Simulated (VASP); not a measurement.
GaP: single point with r2SCAN

Crystal: GaP.

```
Ga P
1.0
     0.00000    2.72550    2.72550
     2.72550    0.00000    2.72550
     2.72550    2.72550    0.00000
Ga P
1 1
Cartesian
  0.0000 0.0000 0.0000
  1.3627 1.3627 1.3627
```

```yaml
Program: VASP 6.6.1
Task: single point
Functional: r2SCAN
Potentials_or_basis: VASP PAW PBE potentials, release 64 (Ga_d, P)
Cutoff: 550 eV
k_mesh: 8 × 8 × 8
Occupations: gaussian, width 0.02 eV
Spin: no spin polarisation
Dipole_correction: no
Further_INCAR_settings: ALGO = Normal; EDIFF = 1e-06; NBANDS = 16
```

```json
{"Pressure": "0.0 GPa", "Band gap on the k mesh": "1.90 eV (least direct gap 2.34 eV)"}
```

Levels at points of the mesh, in eV from the valence-band top:
| k point | band 7 | band 8 | band 9 | band 10 | band 11 | band 12 |
| --- | --- | --- | --- | --- | --- | --- |
| (0.00, 0.00, 0.00) | 0.00 | 0.00 | 0.00 | 2.34 | 4.19 | 4.19 |
| (0.50, 0.00, 0.00) | -6.84 | -1.17 | -1.17 | 2.04 | 5.06 | 5.06 |
| (0.50, 0.50, 0.00) | -6.96 | -2.80 | -2.80 | 1.91 | 2.10 | 11.35 |

Wall time 87 s on 1 thread of Intel Xeon 8481C, with other jobs on the host, peak memory 0.18 GiB.

Caveat: the PAW data sets were made with another functional, which shifts forces and pressure a little. A k mesh can miss the band edges.
